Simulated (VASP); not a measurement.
Write the native input for VASP 6.6.1 that does the following.

```
Task                   : single point
Functional             : PBE
Dispersion             : D3(BJ)
Potentials or basis    : VASP PAW PBE potentials, release 64 (H)
Cutoff                 : 400 eV
k mesh                 : 2 × 2 × 1
Occupations            : gaussian, width 0.05 eV
Spin                   : collinear spin
Starting moments       : [1.0] μB
Dipole correction      : yes
Further INCAR settings : ALGO = Normal; EDIFF = 1e-06; NBANDS = 10; NELMDL = -8
```

The structure of H lies in POSCAR:

```
H
1.0
    7.6671877214      0.0000000000      0.0000000000
    0.0000000000      7.6671877214      0.0000000000
    0.0000000000      0.0000000000     27.6627005380
H
1
Direct
    0.2500000000      0.7500000000      0.5555583451
```

These files were run (other wordings do the same):

INCAR

```
PREC = Accurate ; ENCUT = 400
EDIFF = 1E-6 ; ISMEAR = 0
SIGMA = 0.05 ; LREAL = F
LASPH = T ; NELM = 200
ALGO = Normal ; ISIF = 2
LWAVE = F ; LCHARG = T
ISPIN = 2 ; MAGMOM = 1
LORBIT = 11 ; LDIPOL = T
IDIPOL = 3 ; DIPOL = 0.5 0.5 0.556
GGA = PE ; IVDW = 12
LELF = T ; LVHAR = T
LVACPOTAV = T ; NBANDS = 10
GGA_COMPAT = F ; NELMDL = -8
```

KPOINTS

```
regular mesh
0
Gamma
  2 2 1
```

Potentials or basis: VASP PAW PBE potentials, release 64 (H).

The run is started by

```console
$ cat potpaw_PBE.64/H/POTCAR > POTCAR
$ mpirun -np 1 vasp_std > vasp.out
```

It gave:

- Gap between the frontier levels: 7.30 eV
- Net moment: 1.00 μB per cell
- Site moments: H +0.38 μB
- Valence electrons inside the program's atomic spheres: H 0.38
- Dispersion energy per atom: 0.000 eV
- Ionisation potential of the upper face: 7.59 eV

Run time: 3.4 min on 1 thread of Intel(R) Xeon(R) Processor (Emerald Rapids), with other jobs on the host, peak memory 1.2 GiB.
